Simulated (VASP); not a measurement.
# Pt in VASP: a series of runs

Aim: see how the results for Pt move with the level of theory and the settings. Levels: r2SCAN+D3(BJ), PBE. Tasks: electric field gradients.

Program: VASP 6.6.1. These are calculated values, not measurements. Logs are shortened: lines on timing, memory, paths and dates and some standing lists are left out, and cuts for length are marked.

### Step 1. The cell of the first run

It takes space group Fm-3m (No. 225, cubic). Conventional cell: a = 3.863 Å, b = 3.863 Å, c = 3.863 Å, α = 90.00°, β = 90.00°, γ = 90.00°. Within 3.6 Å of Pt (site symmetry m-3m) lie 12 Pt at 2.73 Å.

### Step 2. Electric field gradients, r2SCAN+D3(BJ)

POSCAR

```
Pt
1.0
    0.0000000000      1.9314386481      1.9314386481
    1.9314386481      0.0000000000      1.9314386481
    1.9314386481      1.9314386481      0.0000000000
Pt
1
Direct
    0.0000000000      0.0000000000      0.0000000000
```

INCAR.step1

```
PREC = Accurate
ENCUT = 470
ISMEAR = -1
SIGMA = 0.03
LREAL = F
LASPH = T
NELM = 120
NBANDS = 15
GGA = PE
ALGO = Normal
EDIFF = 1E-5
LWAVE = T
LCHARG = F
GGA_COMPAT = F
```

INCAR.step2

```
PREC = Accurate
ENCUT = 470
EDIFF = 1E-8
ISMEAR = -1
SIGMA = 0.03
LREAL = F
LASPH = T
NELM = 120
ALGO = Normal
ISIF = 2
LWAVE = F
LCHARG = F
METAGGA = R2SCAN
LMIXTAU = T
IVDW = 12
VDW_S6 = 1.0
VDW_S8 = 0.78981345
VDW_A1 = 0.49484001
VDW_A2 = 5.73083694
LEFG = T
NBANDS = 15
ISTART = 1
GGA_COMPAT = F
```

KPOINTS

```
Automatic mesh
0
Gamma
  27 27 27
```

Potentials or basis: VASP PAW PBE potentials, release 64 (Pt_sv_GW).

On the command line:

```console
> cat potpaw_PBE.64/Pt_sv_GW/POTCAR > POTCAR
> cp INCAR.step1 INCAR
> mpirun -np 1 vasp_std > vasp.out
> cp INCAR.step2 INCAR
> mpirun -np 1 vasp_std > vasp.out
```

OUTCAR:

```text
PREC = Accurate
   ENCUT = 470
   EDIFF = 1E-8
   ISMEAR = -1
   LREAL = F
   LASPH = T
   NELM = 120
   ISIF = 2
   METAGGA = R2SCAN
   IVDW = 12
   ISTART = 1
 IVDW          = 12

 ion  position               nearest neighbor table
   1  0.000  0.000  0.000-

  LATTYP: Found a face centered cubic cell.
 ALAT       =     3.8628772962

  Lattice vectors:

 A1 = (   0.0000000000,   1.9314386481,   1.9314386481)
 A2 = (   1.9314386481,   0.0000000000,   1.9314386481)
 A3 = (   1.9314386481,   1.9314386481,   0.0000000000)

Analysis of symmetry for initial positions (statically):
=====================================================================
 Subroutine PRICEL returns:
 Original cell was already a primitive cell.

 Routine SETGRP: Setting up the symmetry group for a
 face centered cubic supercell.

 Subroutine GETGRP returns: Found 48 space group operations
 (whereof 48 operations were pure point group operations)
 out of a pool of 48 trial point group operations.

The static configuration has the point symmetry O_h .

Analysis of symmetry for dynamics (positions and initial velocities):
=====================================================================
 Subroutine PRICEL returns:
 Original cell was already a primitive cell.

 Routine SETGRP: Setting up the symmetry group for a
 face centered cubic supercell.

 Subroutine GETGRP returns: Found 48 space group operations
 (whereof 48 operations were pure point group operations)
 out of a pool of 48 trial point group operations.

The dynamic configuration has the point symmetry O_h .

 Subroutine INISYM returns: Found 48 space group operations
 (whereof 48 operations are pure point group operations),
 and found     1 'primitive' translations

----------------------------------------------------------------------------------------

                                     Primitive cell

  volume of cell :      14.4103

  direct lattice vectors                    reciprocal lattice vectors
     0.000000000  1.931438648  1.931438648    -0.258874389  0.258874389  0.258874389
     1.931438648  0.000000000  1.931438648     0.258874389 -0.258874389  0.258874389
     1.931438648  1.931438648  0.000000000     0.258874389  0.258874389 -0.258874389

  length of vectors
     2.731466731  2.731466731  2.731466731     0.448383595  0.448383595  0.448383595

  position of ions in fractional coordinates (direct lattice)
     0.000000000  0.000000000  0.000000000

  ion indices of the primitive-cell ions
   primitive index   ion index
                 1           1

----------------------------------------------------------------------------------------

 KPOINTS: Automatic mesh

Automatic generation of k-mesh.
 Grid dimensions read from file:
 generate k-points for:   27   27   27

 Generating k-lattice:

  Cartesian coordinates                     Fractional coordinates (reciprocal lattice)
    -0.009587940  0.009587940  0.009587940     0.037037037  0.000000000  0.000000000
     0.009587940 -0.009587940  0.009587940     0.000000000  0.037037037  0.000000000
     0.009587940  0.009587940 -0.009587940     0.000000000  0.000000000  0.037037037

  Length of vectors
     0.016606800  0.016606800  0.016606800

  Shift w.r.t. Gamma in fractional coordinates (k-lattice)
     0.000000000  0.000000000  0.000000000

 Subroutine IBZKPT returns following result:
 ===========================================

 Found    560 irreducible k-points:

 Following reciprocal coordinates:
            Coordinates               Weight
  0.000000  0.000000  0.000000      1.000000
  0.037037  0.000000  0.000000      8.000000
  0.074074  0.000000  0.000000      8.000000
  0.111111  0.000000  0.000000      8.000000
  0.148148  0.000000  0.000000      8.000000
  0.185185  0.000000  0.000000      8.000000
[... 16 lines left out ...]
  0.333333  0.037037  0.000000     24.000000
  0.370370  0.037037  0.000000     24.000000
 [... further k-points ...]
   k-points           NKPTS =    560   k-points in BZ     NKDIM =    560   number of bands    NBANDS=     15
   number of dos      NEDOS =    301   number of ions     NIONS =      1
   total plane-waves  NPLWV =   8000
   dimension x,y,z NGX =    20 NGY =   20 NGZ =   20
   dimension x,y,z NGXF=    40 NGYF=   40 NGZF=   40
   ions per type =               1
   NGX,Y,Z   is equivalent  to a cutoff of  12.17, 12.17, 12.17 a.u.
   NGXF,Y,Z  is equivalent  to a cutoff of  24.35, 24.35, 24.35 a.u.
 SYSTEM =  unknown system
   PREC   = accura    normal or accurate (medium, high low for compatibility)
   ISTART =      1    job   : 0-new  1-cont  2-samecut
   ICHARG =      0    charge: 1-file 2-atom 10-const
   ISPIN  =      1    spin polarized calculation?
   LNONCOLLINEAR =      F non collinear calculations
   LSORBIT =      F    spin-orbit coupling
   LASPH  =      T    aspherical Exc in radial PAW
   ENCUT  =  470.0 eV  34.54 Ry    5.88 a.u.   4.83  4.83  4.83*2*pi/ulx,y,z
   NELM   =    120;   NELMIN=  2; NELMDL=  0     # of ELM steps
   EDIFF  = 0.1E-07   stopping-criterion for ELM
   LREAL  =      F    real-space projection
   EDIFFG = 0.1E-06   stopping-criterion for IOM
   NSW    =      0    number of steps for IOM
   IBRION =     -1    ionic relax: 0-MD 1-quasi-New 2-CG
   NFREE  =      0    steps in history (QN), initial steepest desc. (CG)
   ISIF   =      2    stress and relaxation
   ISYM   =      2    0-nonsym 1-usesym 2-fastsym
   POTIM  = 0.5000    time-step for ionic-motion
   TEBEG  =    0.0;   TEEND  =   0.0 temperature during run
   PSTRESS=    0.0 pullay stress
   NELECT =      18.0000    total number of electrons
   NUPDOWN=      -1.0000    fix difference up-down
   EMIN   =  10.00;   EMAX   =-10.00  energy-range for DOS
   EFERMI =   0.00;   METHOD = LEGACY
   ISMEAR =    -1;   SIGMA  =   0.03  broadening in eV -4-tet -1-fermi 0-gaus
   EFERMI_NEDOS =   21; number of points for ismear=-14 and -15
   IALGO  =     38    algorithm
   IMIX   =      4    mixing-type and parameters
     AMIX     =   0.40;   BMIX     =  1.00
     AMIX_MAG =   1.60;   BMIX_MAG =  1.00
  volume/ion in A,a.u.               =      14.41        97.25
  Fermi-wavevector in a.u.,A,eV,Ry     =   1.763091  3.331759 42.293577  3.108490
  Thomas-Fermi vector in A             =   2.831335
   LORBIT       =      0    0 simple, 1 ext, 2 COOP (PROOUT), +10 PAW based schemes
   METAGGA = R2SCAN    functional components
   LHFCALC =     F    Hartree Fock is set to
   AEXX    =    0.0000 exact exchange contribution
   IVDW    =    12    specifies the selected vdW correction
   LEPSILON=     F    determine dielectric tensor
   LRPA    =     F    only Hartree local field effects (RPA)
 non-spin polarized calculation
  energy-cutoff  :      470.00
  volume of cell :       14.41
 maximum number of plane-waves:       347
   NGX =  9   NGY =  9   NGZ =  9

 number of electron      17.9999999 magnetization

 Free energy of the ion-electron system (eV)
  ---------------------------------------------------
  ext. energy  EPLUGINS =         0.00000000
  ---------------------------------------------------
  free energy    TOTEN  =       -51.36338701 eV

  energy without entropy =      -51.35831410  energy(sigma->0) =      -51.36085055

 E-fermi :  11.3293     XC(G=0): -15.6282

 val. band max:       11.3257116869   @ k =  -0.1481   0.2222   0.0741
 cond. band min:      11.3299763334   @ k =  -0.1852   0.1852   0.0370
 fundamental gap:      0.0042646465
 Fermi energy:        11.3292801453

 k-point     1 :       0.0000    0.0000    0.0000
  band No.  band energies     occupation
      1     -89.4616      2.00000
      2     -42.8270      2.00000
      3     -42.8270      2.00000
      4     -42.8270      2.00000
      5       0.3572      2.00000
      6       7.1328      2.00000
      7       7.1328      2.00000
      8       7.1328      2.00000
      9       9.4645      2.00000
     10       9.4645      2.00000
     11      26.5695      0.00000
     12      32.0008      0.00000
     13      32.0008      0.00000
     14      32.0008      0.00000
     15      38.1795      0.00000
[... 397 lines left out ...]
 k-point    24 :       0.3704    0.0370    0.0000
  band No.  band energies     occupation
      1     -89.4238      2.00000
      2     -43.3183      2.00000
      3     -42.9045      2.00000
      4     -42.8986      2.00000
      5       3.3016      2.00000
      6       7.1987      2.00000
      7       7.3024      2.00000
      8       8.1676      2.00000
      9      10.5999      2.00000
     10      10.8023      2.00000
     11      21.7010      0.00000
     12      27.3140      0.00000
     13      32.9175      0.00000
     14      33.8133      0.00000
     15      38.8359      0.00000

 [... further k-points ...]

------------------------ aborting loop because EDIFF is reached ----------------------------------------

 Edisp (eV)   -0.38507

 E8    (eV) :    -0.1404

  FORCE on cell =-STRESS in cart. coord.  units (eV):
  Direction    XX          YY          ZZ          XY          YZ          ZX
  --------------------------------------------------------------------------------------
  -------------------------------------------------------------------------------------
  Total       1.00061     1.00061     1.00061    -0.00000     0.00000     0.00000
  in kB     111.25110   111.25110   111.25110    -0.00000     0.00000     0.00000
  external pressure =      111.25 kB  Pullay stress =        0.00 kB

 VOLUME and BASIS-vectors are now :
 -----------------------------------------------------------------------------
  energy-cutoff  :      470.00
  volume of cell :       14.41
      direct lattice vectors                 reciprocal lattice vectors
     0.000000000  1.931438648  1.931438648    -0.258874389  0.258874389  0.258874389
     1.931438648  0.000000000  1.931438648     0.258874389 -0.258874389  0.258874389
     1.931438648  1.931438648  0.000000000     0.258874389  0.258874389 -0.258874389

 POSITION                                       TOTAL-FORCE (eV/Angst)
 -----------------------------------------------------------------------------------
      0.00000      0.00000      0.00000         0.000000      0.000000      0.000000
 -----------------------------------------------------------------------------------
    total drift:                                0.000000      0.000000     -0.000000

  FREE ENERGIE OF THE ION-ELECTRON SYSTEM (eV)
  ---------------------------------------------------
  free  energy   TOTEN  =       -51.7484534059 eV

  energy  without entropy=      -51.7433805014  energy(sigma->0) =      -51.74591695

 Electric field gradients (V/A^2)
---------------------------------------------------------------------
 ion       V_xx      V_yy      V_zz      V_xy      V_xz      V_yz
---------------------------------------------------------------------
   1      -0.000    -0.000    -0.000     0.000     0.000     0.000
---------------------------------------------------------------------

 Electric field gradients after diagonalization (V/A^2)
 (convention: |V_zz| > |V_xx| > |V_yy|)
----------------------------------------------------------------------
 ion       V_xx      V_yy      V_zz     asymmetry (V_yy - V_xx)/ V_zz
----------------------------------------------------------------------
   1      -0.000    -0.000     0.000       0.000
----------------------------------------------------------------------

           NMR quadrupolar parameters

 Cq : quadrupolar parameter    Cq=e*Q*V_zz/h
 eta: asymmetry parameters     (V_yy - V_xx)/ V_zz
 Q  : nuclear electric quadrupole moment in mb (millibarn)
----------------------------------------------------------------------
 ion       Cq(MHz)       eta       Q (mb)
----------------------------------------------------------------------
   1       0.000       0.000       1.000
----------------------------------------------------------------------
```

Run time: 5.1 min. Hardware: 1 thread of Intel Xeon Platinum 8488C (Sapphire Rapids), shared host; peak memory 0.23 GiB.

What came out:

* Free energy: -51.7485 eV
* Pressure: 11.1 GPa
* Band gap on the k mesh: zero (bands 9 and 10 overlap by 2.56 eV)
* Largest electric field gradient by atom: under 0.05 V/Å² on every atom
* Dispersion energy per atom: -0.385 eV

Levels at points of the mesh, in eV from the Fermi level:
```
           k point  band 7  band 8  band 9  band 10  band 11  band 12
(0.00, 0.00, 0.00)   -4.20   -4.20   -1.86    -1.86    15.24    20.67
```

Caveat: the cell stands under pressure; the PAW data sets were made with another functional, which shifts forces and pressure a little; spin-orbit coupling is left out, which moves the levels of the heavy elements.

(Continued in part 2 of 2.)
